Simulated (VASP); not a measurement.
Runs of VASP 6.6.1 on Na. The structure is that of space group Im-3m (No. 229), or close to it. The cells are those of the table. 

| task | cell | gap on the mesh (eV) | pressure (GPa) |
| --- | --- | --- | --- |
| electric field gradients | a = 3.571 Å, angles 109.5°, 1 atom | none | 0.5 |
| electric field gradients | a = 3.692 Å, angles 109.5°, 1 atom | none | (a) |
| electric field gradients | a = 3.602 Å, angles 109.5°, 1 atom | none | 0.2 |
| single point | a = 3.602 Å, angles 109.5°, 1 atom | none | 0.2 |
| single point | a = 3.663 Å, angles 109.5°, 1 atom | none | -0.2 |
| single point | a = 3.633 Å, angles 109.5°, 1 atom | none | 0.0 |
| single point | a = 3.692 Å, angles 109.5°, 1 atom | none | -0.4 |
| single point | a = 3.571 Å, angles 109.5°, 1 atom | none | 0.4 |
| electric field gradients | a = 3.633 Å, angles 109.5°, 1 atom | none | 0.0 |
| electric field gradients | a = 3.663 Å, angles 109.5°, 1 atom | none | -0.2 |

Alike in all rows: level PBE; potentials or basis VASP PAW PBE potentials, release 64 (Na_pv); no spin polarisation; k mesh 13 × 13 × 13; cutoff (eV) 520; smearing fermi-dirac 0.08 eV.

Task: Fill in the values left out.

Result: (a) -0.3.

A gap of «none» marks levels without a gap at the run's occupations.

Run times: 10 timed runs behind this needed 7.1 to 8.9 s of wall time each (median 8 s), on one MPI rank of Intel Xeon 6975P-C (Granite Rapids). Launch command: `mpirun -np 1 vasp_std > vasp.out`. The hosts were shared, so the times are rough.
